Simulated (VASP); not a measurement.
# AlRu (P4/mmm) in VASP: further runs

AlRu is run at these levels: PBEsol; tasks: single point.

All numbers are computed with VASP 6.6.1; they aren't measurements. Logs are shortened: lines on timing, memory, paths and dates and some standing lists are left out, and cuts for length are marked.

## 1. The cell of the first run

The structure is tetragonal, space group P4/mmm (No. 123). Conventional cell: a = 3.141 Å, b = 3.141 Å, c = 2.992 Å, α = 90.00°, β = 90.00°, γ = 90.00°. Within 3.5 Å of Al (site symmetry 4/mmm) lie 8 Ru at 2.68 Å and 6 Al at 2.99 to 3.14 Å. Within 3.5 Å of Ru (site symmetry 4/mmm) lie 8 Al at 2.68 Å and 6 Ru at 2.99 to 3.14 Å.

## 2. Single point, PBEsol (strain +0.050 along x and y, +0.000 along z)

Input file INCAR:

```
  ALGO = Fast
  EDIFF = 1E-6
  ENCUT = 520
  GGA = PS
  ISIF = 2
  ISMEAR = 0
  LASPH = T
  LCHARG = F
  LREAL = F
  LWAVE = F
  NBANDS = 16
  NELM = 100
  PREC = Accurate
  SIGMA = 0.15
```

Input file KPOINTS:

```
k-points
0
Gamma
  16 16 16
```

Input file POSCAR:

```
AlRu
1.0
    3.1411800000      0.0000000000      0.0000000000
    0.0000000000      3.1411800000      0.0000000000
    0.0000000000      0.0000000000      2.9916000000
Al Ru
1 1
Direct
    0.0000000000      0.0000000000      0.0000000000
    0.5000000000      0.5000000000      0.5000000000
```

Potentials or basis: VASP PAW PBE potentials, release 64 (Al, Ru_pv).

Started as:

```console
$ cat potpaw_PBE.64/Al/POTCAR potpaw_PBE.64/Ru_pv/POTCAR > POTCAR
$ mpirun -np 1 vasp_std > vasp.out
```

OUTCAR:

```text
EDIFF = 1E-6
   ENCUT = 520
   GGA = PS
   ISIF = 2
   ISMEAR = 0
   LASPH = T
   LREAL = F
   NELM = 100
   PREC = Accurate

 ion  position               nearest neighbor table
   1  0.000  0.000  0.000-   2 2.68   2 2.68   2 2.68   2 2.68   2 2.68   2 2.68   2 2.68   2 2.68

   2  0.500  0.500  0.500-   1 2.68   1 2.68   1 2.68   1 2.68   1 2.68   1 2.68   1 2.68   1 2.68

  LATTYP: Found a simple tetragonal cell.
 ALAT       =     3.1411800000
 C/A-ratio  =     0.9523809524

  Lattice vectors:

 A1 = (   3.1411800000,   0.0000000000,   0.0000000000)
 A2 = (   0.0000000000,   3.1411800000,   0.0000000000)
 A3 = (   0.0000000000,   0.0000000000,   2.9916000000)

Analysis of symmetry for initial positions (statically):
=====================================================================
 Subroutine PRICEL returns:
 Original cell was already a primitive cell.

 Routine SETGRP: Setting up the symmetry group for a
 simple tetragonal supercell.

 Subroutine GETGRP returns: Found 16 space group operations
 (whereof 16 operations were pure point group operations)
 out of a pool of 16 trial point group operations.

The static configuration has the point symmetry D_4h.

Analysis of symmetry for dynamics (positions and initial velocities):
=====================================================================
 Subroutine PRICEL returns:
 Original cell was already a primitive cell.

 Routine SETGRP: Setting up the symmetry group for a
 simple tetragonal supercell.

 Subroutine GETGRP returns: Found 16 space group operations
 (whereof 16 operations were pure point group operations)
 out of a pool of 16 trial point group operations.

The dynamic configuration has the point symmetry D_4h.

 Subroutine INISYM returns: Found 16 space group operations
 (whereof 16 operations are pure point group operations),
 and found     1 'primitive' translations

----------------------------------------------------------------------------------------

                                     Primitive cell

  volume of cell :      29.5182

  direct lattice vectors                    reciprocal lattice vectors
     3.141180000  0.000000000  0.000000000     0.318351702  0.000000000  0.000000000
     0.000000000  3.141180000  0.000000000     0.000000000  0.318351702  0.000000000
     0.000000000  0.000000000  2.991600000     0.000000000  0.000000000  0.334269287

  length of vectors
     3.141180000  3.141180000  2.991600000     0.318351702  0.318351702  0.334269287

  position of ions in fractional coordinates (direct lattice)
     0.000000000  0.000000000  0.000000000
     0.500000000  0.500000000  0.500000000

  ion indices of the primitive-cell ions
   primitive index   ion index
                 1           1
                 2           2

----------------------------------------------------------------------------------------

 KPOINTS: k-points

Automatic generation of k-mesh.
 Grid dimensions read from file:
 generate k-points for:   16   16   16

 Generating k-lattice:

  Cartesian coordinates                     Fractional coordinates (reciprocal lattice)
     0.019896981  0.000000000  0.000000000     0.062500000  0.000000000  0.000000000
     0.000000000  0.019896981  0.000000000     0.000000000  0.062500000  0.000000000
     0.000000000  0.000000000  0.020891830     0.000000000  0.000000000  0.062500000

  Length of vectors
     0.019896981  0.019896981  0.020891830

  Shift w.r.t. Gamma in fractional coordinates (k-lattice)
     0.000000000  0.000000000  0.000000000

 Subroutine IBZKPT returns following result:
 ===========================================

 Found    405 irreducible k-points:

 Following reciprocal coordinates:
            Coordinates               Weight
  0.000000  0.000000  0.000000      1.000000
  0.062500  0.000000  0.000000      4.000000
  0.125000  0.000000  0.000000      4.000000
  0.187500  0.000000  0.000000      4.000000
  0.250000  0.000000  0.000000      4.000000
  0.312500  0.000000  0.000000      4.000000
[... 16 lines left out ...]
  0.437500  0.125000  0.000000      8.000000
  0.500000  0.125000  0.000000      4.000000
 [... further k-points ...]
   k-points           NKPTS =    405   k-points in BZ     NKDIM =    405   number of bands    NBANDS=     16
   number of dos      NEDOS =    301   number of ions     NIONS =      2
   total plane-waves  NPLWV =  13824
   dimension x,y,z NGX =    24 NGY =   24 NGZ =   24
   dimension x,y,z NGXF=    48 NGYF=   48 NGZF=   48
   ions per type =               1   1
   NGX,Y,Z   is equivalent  to a cutoff of  12.70, 12.70, 13.34 a.u.
   NGXF,Y,Z  is equivalent  to a cutoff of  25.40, 25.40, 26.67 a.u.
 SYSTEM =  unknown system
   PREC   = accura    normal or accurate (medium, high low for compatibility)
   ISTART =      0    job   : 0-new  1-cont  2-samecut
   ICHARG =      2    charge: 1-file 2-atom 10-const
   ISPIN  =      1    spin polarized calculation?
   LNONCOLLINEAR =      F non collinear calculations
   LSORBIT =      F    spin-orbit coupling
   LASPH  =      T    aspherical Exc in radial PAW
   ENCUT  =  520.0 eV  38.22 Ry    6.18 a.u.   5.84  5.84  5.56*2*pi/ulx,y,z
   NELM   =    100;   NELMIN=  2; NELMDL= -5     # of ELM steps
   EDIFF  = 0.1E-05   stopping-criterion for ELM
   LREAL  =      F    real-space projection
[... 7 lines left out ...]
   TEBEG  =    0.0;   TEEND  =   0.0 temperature during run
   PSTRESS=    0.0 pullay stress
   NELECT =      17.0000    total number of electrons
   NUPDOWN=      -1.0000    fix difference up-down
   EMIN   =  10.00;   EMAX   =-10.00  energy-range for DOS
   EFERMI =   0.00;   METHOD = LEGACY
   ISMEAR =     0;   SIGMA  =   0.15  broadening in eV -4-tet -1-fermi 0-gaus
   EFERMI_NEDOS =   21; number of points for ismear=-14 and -15
   IALGO  =     68    algorithm
   IMIX   =      4    mixing-type and parameters
     AMIX     =   0.40;   BMIX     =  1.00
     AMIX_MAG =   1.60;   BMIX_MAG =  1.00
  volume/ion in A,a.u.               =      14.76        99.60
  Fermi-wavevector in a.u.,A,eV,Ry     =   1.362055  2.573911 25.241456  1.855195
  Thomas-Fermi vector in A             =   2.488578
   LORBIT       =      0    0 simple, 1 ext, 2 COOP (PROOUT), +10 PAW based schemes
   GGA     = PS    functional components
   LHFCALC =     F    Hartree Fock is set to
   AEXX    =    0.0000 exact exchange contribution
   IVDW    =     0    specifies the selected vdW correction
   LEPSILON=     F    determine dielectric tensor
   LRPA    =     F    only Hartree local field effects (RPA)
 non-spin polarized calculation
 RMM-DIIS sequential band-by-band and
 Gauss-broadening in eV      SIGMA  =   0.15
  energy-cutoff  :      520.00
  volume of cell :       29.52
 maximum number of plane-waves:       816
 NGX is ok and might be reduce to    24

 number of electron      16.9999994 magnetization

 Free energy of the ion-electron system (eV)
  ---------------------------------------------------
  ext. energy  EPLUGINS =         0.00000000
  ---------------------------------------------------
  free energy    TOTEN  =       -15.29992645 eV

  energy without entropy =      -15.27872940  energy(sigma->0) =      -15.28932793

 E-fermi :   9.3125     XC(G=0): -12.1925

 val. band max:        9.3109202549   @ k =   0.1250   0.0625   0.0000
 cond. band min:       9.3155831961   @ k =   0.1250   0.0000   0.5000
 fundamental gap:      0.0046629412
 Fermi energy:         9.3124786837

 k-point     1 :       0.0000    0.0000    0.0000
  band No.  band energies     occupation
      1     -32.4149      2.00000
      2     -32.4149      2.00000
      3     -32.3691      2.00000
      4       0.1591      2.00000
      5       6.1804      2.00000
      6       6.1823      2.00000
[... 8 lines left out ...]
     15      21.3087      0.00000
     16      22.7072      0.00000

 k-point     2 :       0.0625    0.0000    0.0000
  band No.  band energies     occupation
      1     -32.4196      2.00000
      2     -32.4145      2.00000
      3     -32.3687      2.00000
      4       0.2262      2.00000
      5       6.1944      2.00000
      6       6.2033      2.00000
[... 8 lines left out ...]
     15      21.3093      0.00000
     16      22.8761      0.00000

 k-point     3 :       0.1250    0.0000    0.0000
  band No.  band energies     occupation
      1     -32.4330      2.00000
      2     -32.4134      2.00000
      3     -32.3677      2.00000
      4       0.4255      2.00000
      5       6.2194      2.00000
      6       6.2658      2.00000
[... 8 lines left out ...]
     15      21.3116      0.00000
     16      23.4709      0.00000

 k-point     4 :       0.1875    0.0000    0.0000
  band No.  band energies     occupation
      1     -32.4530      2.00000
      2     -32.4117      2.00000
      3     -32.3661      2.00000
      4       0.7516      2.00000
      5       6.2098      2.00000
      6       6.3612      2.00000
[... 8 lines left out ...]
     15      21.3177      0.00000
     16      24.5788      0.00000

 k-point     5 :       0.2500    0.0000    0.0000
  band No.  band energies     occupation
      1     -32.4765      2.00000
      2     -32.4097      2.00000
      3     -32.3642      2.00000
      4       1.1954      2.00000
      5       6.0882      2.00000
      6       6.4777      2.00000
[... 8 lines left out ...]
     15      21.3773      0.00000
     16      24.3134      0.00000

 k-point     6 :       0.3125    0.0000    0.0000
  band No.  band energies     occupation
      1     -32.5000      2.00000
      2     -32.4078      2.00000
      3     -32.3624      2.00000
      4       1.7448      2.00000
      5       5.7765      2.00000
      6       6.5994      2.00000
[... 8 lines left out ...]
     15      23.1721      0.00000
     16      24.1484      0.00000
[... 267 lines left out ...]
 k-point    21 :       0.3125    0.1250    0.0000
  band No.  band energies     occupation
      1     -32.4980      2.00000
      2     -32.4254      2.00000
      3     -32.3610      2.00000
      4       1.9639      2.00000
      5       5.8573      2.00000
      6       6.6800      2.00000
[... 8 lines left out ...]
     15      22.1683      0.00000
     16      22.4924      0.00000

 k-point    22 :       0.3750    0.1250    0.0000
  band No.  band energies     occupation
      1     -32.5177      2.00000
      2     -32.4237      2.00000
      3     -32.3594      2.00000
      4       2.5761      2.00000
      5       5.3397      2.00000
      6       6.8010      2.00000
[... 8 lines left out ...]
     15      22.7971      0.00000
     16      23.0759      0.00000

 k-point    23 :       0.4375    0.1250    0.0000
  band No.  band energies     occupation
      1     -32.5309      2.00000
      2     -32.4225      2.00000
      3     -32.3584      2.00000
      4       3.2441      2.00000
      5       4.7013      2.00000
      6       6.8909      2.00000
[... 8 lines left out ...]
     15      22.1018      0.00000
     16      22.9946      0.00000

 k-point    24 :       0.5000    0.1250    0.0000
  band No.  band energies     occupation
      1     -32.5355      2.00000
      2     -32.4221      2.00000
      3     -32.3580      2.00000
      4       3.8066      2.00000
      5       4.1437      2.00000
      6       6.9253      2.00000
[... 8 lines left out ...]
     15      21.2244      0.00000
     16      23.0634      0.00000

 [... further k-points ...]
[... 5 lines left out ...]
  --------------------------------------------------------------------------------------
  -------------------------------------------------------------------------------------
  Total       -3.9166513     -3.9166513     -2.7145408      0.0000000      0.0000000      0.0000000
  in kB     -212.5868091   -212.5868091   -147.3390239      0.0000000      0.0000000      0.0000000
  external PRESSURE =    -190.8375473 kB  Pullay stress =       0.0000000 kB

 VOLUME and BASIS-vectors are now :
 -----------------------------------------------------------------------------
  energy-cutoff  :      520.00
  volume of cell :       29.52
      direct lattice vectors                 reciprocal lattice vectors
     3.141180000  0.000000000  0.000000000     0.318351702  0.000000000  0.000000000
     0.000000000  3.141180000  0.000000000     0.000000000  0.318351702  0.000000000
     0.000000000  0.000000000  2.991600000     0.000000000  0.000000000  0.334269287

 POSITION                                       TOTAL-FORCE (eV/Angst)
 -----------------------------------------------------------------------------------
      0.00000      0.00000      0.00000         0.000000      0.000000      0.000000
      1.57059      1.57059      1.49580         0.000000      0.000000      0.000000
 -----------------------------------------------------------------------------------
    total drift:                                0.000000     -0.000000     -0.000000

  FREE ENERGIE OF THE ION-ELECTRON SYSTEM (eV)
  ---------------------------------------------------
  free  energy   TOTEN  =       -15.2999264523 eV

  energy  without entropy=      -15.2787294041  energy(sigma->0) =      -15.28932793
```

It took 84 s on 1 thread of Intel Xeon 6975P-C (Granite Rapids), shared host; peak memory 0.28 GiB.

Results:

- Free energy: -15.2999 eV
- Pressure: -19.1 GPa
- Band gap on the k mesh: zero (an odd number of electrons rules out a gap without spin polarisation)

Stress tensor (GPa, compression positive):
```
-21.26   0.00   0.00
  0.00 -21.26   0.00
  0.00   0.00 -14.73
```

Caveat: the cell differs from its parent crystal (strain +0.050 along x and y, +0.000 along z); the stress differs along the axes, from -21 to -15 GPa; the PAW data sets were made with another functional, which shifts forces and pressure a little.

(Continued in part 2 of 2.)
